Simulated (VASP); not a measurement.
Wanted: the native input for a VASP 6.6.1 run.

| Quantity | Value |
| --- | --- |
| Task | single point |
| Functional | PBE |
| Potentials or basis | VASP PAW PBE potentials, release 64 (Ni) |
| Cutoff | 520 eV |
| k mesh | 19 × 19 × 1 |
| Occupations | fermi-dirac, width 0.05 eV |
| Spin | collinear spin, ferromagnetic start |
| Starting moments | [1.0, 1.0, 1.0] μB |
| Dipole correction | yes |
| Further INCAR settings | ALGO = Normal; EDIFF = 1e-06; NBANDS = 26 |

The structure of Ni lies in POSCAR:

```
Ni
1.0
    2.4880369258      0.0000000000      0.0000000000
   -1.2440184629      2.1547031833      0.0000000000
    0.0000000000      0.0000000000     20.0629000000
Ni
3
Direct
    0.1666666667      0.3333333333      0.4003274249
    0.5000000000      1.0000000000      0.5000012712
    0.8333333333      0.6666666667      0.5996713036
```

One way to write it, as run:

INCAR

```
ALGO     = Normal         # electronic algorithm
DIPOL    = 0.5 0.5 0.500
EDIFF    = 1E-6           # SCF threshold, eV
ENCUT    = 520            # plane-wave cutoff, eV
GGA      = PE             # functional
IDIPOL   = 3            
ISIF     = 2              # what is computed and relaxed
ISMEAR   = -1             # smearing method
ISPIN    = 2              # spin polarisation
LASPH    = True           # aspherical terms in the spheres
LCHARG   = True           # write CHGCAR
LDIPOL   = True         
LELF     = True           # ELF
LMAXMIX  = 4              # l up to which the mixer works
LORBIT   = 11             # projections on sites
LREAL    = False          # projectors in reciprocal space
LVACPOTAV= True         
LVHAR    = True         
LWAVE    = False          # write WAVECAR
MAGMOM   = 1 1 1          # initial moments
NBANDS   = 26             # bands
NELM     = 150            # most SCF steps
PREC     = Accurate       # precision mode
SIGMA    = 0.05           # smearing width, eV
```

KPOINTS

```
k-points
0
Gamma
  19 19 1
```

Potentials or basis: VASP PAW PBE potentials, release 64 (Ni).

The run is started by

```bash
$ cat potpaw_PBE.64/Ni/POTCAR > POTCAR
$ mpirun -np 1 vasp_std > vasp.out
```

Results of the run:

| Property | Result |
| --- | --- |
| Net moment | 2.17 μB per cell |
| Site moments | Ni +0.73, +0.75 μB |
| Valence electrons inside the program's atomic spheres | Ni 9.19, 9.32 |

Wall time 2.9 min on 1 thread of Intel(R) Xeon(R) 6975P-C (Granite Rapids), with other jobs on the host, peak memory 0.35 GiB.
